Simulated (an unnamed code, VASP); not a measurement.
# One calculation of K2GeF6, two programs

```
K Ge F
1.0
     5.68505    0.00000    0.00000
    -2.84252    4.92339    0.00000
     0.00000    0.00000    9.22684
K Ge F
4 2 12
Cartesian
  0.0000 0.0000 0.8976
  0.0000 0.0000 5.5111
  2.8425 1.6411 3.4453
  0.0000 3.2823 8.0587
  2.8425 1.6411 6.9882
  0.0000 3.2823 2.3747
  1.5721 2.3746 5.9225
  -1.2704 2.5488 1.3091
  0.0000 4.7492 1.3091
  2.8425 0.1742 5.9225
  4.1129 2.3746 5.9225
  1.2704 2.5488 1.3091
  -1.3057 4.0361 3.3718
  1.5369 0.8873 7.9852
  2.8425 3.1488 7.9852
  0.0000 1.7746 3.3718
  1.3057 4.0361 3.3718
  4.1482 0.8873 7.9852
```

Alike in both runs: task electric field gradients; functional r2SCAN; k mesh 5 × 5 × 3; occupations fermi-dirac, width 0.02 eV; no spin polarisation.

```csv
,VASP,unnamed code
version,VASP 6.6.1,unnamed code
potentials or method,"VASP PAW PBE potentials, release 64 (K_sv, Ge_d, F)","plane-wave PAW, scalar-relativistic"
plane-wave cutoff (eV),520,500
valence electrons in the cell,148,148
```

VASP gave:

| Property | Result |
| --- | --- |
| gap on the k mesh at the Fermi level (eV) | 7.20 |
| pressure (GPa) | 0.1 |
| traceless stress, the component that is largest in VASP (GPa) | -0.06 |
| rms of the force components (eV/Å) | 0.008 |
| size of Vzz on the site where it differs most (V/Å²) | 122.1 |

Q: Which values does the unnamed code return?

A: gap on the k mesh at the Fermi level (eV): 7.26; pressure (GPa): -0.4; traceless stress, the component that is largest in VASP (GPa): -0.03; rms of the force components (eV/Å): 0.079; size of Vzz on the site where it differs most (V/Å²): 121.5.

VASP's potentials were made for PBE, not for r2SCAN. Atom by atom the forces differ by 0.083 eV/Å (rms over components).

Time and hardware:

|  | VASP | unnamed code |
| --- | --- | --- |
| wall time | not given | 74 s |
| run on | 1 core | 1 thread |
| processor | Intel Xeon 6975P-C (Granite Rapids) | Arm Neoverse V1 |
| launch command | `mpirun -np 1 vasp_std > vasp.out` | `dft run input.yaml --threads 1 --pin off --max-ram 2560MiB --backend cpu --events-out ev --progress --plain --runs-dir out` |

Each run was timed once on a host shared with other jobs, which can slow it. A run may also have computed things that aren't shown. The unnamed code was a development build. These times show the scale of the cost.
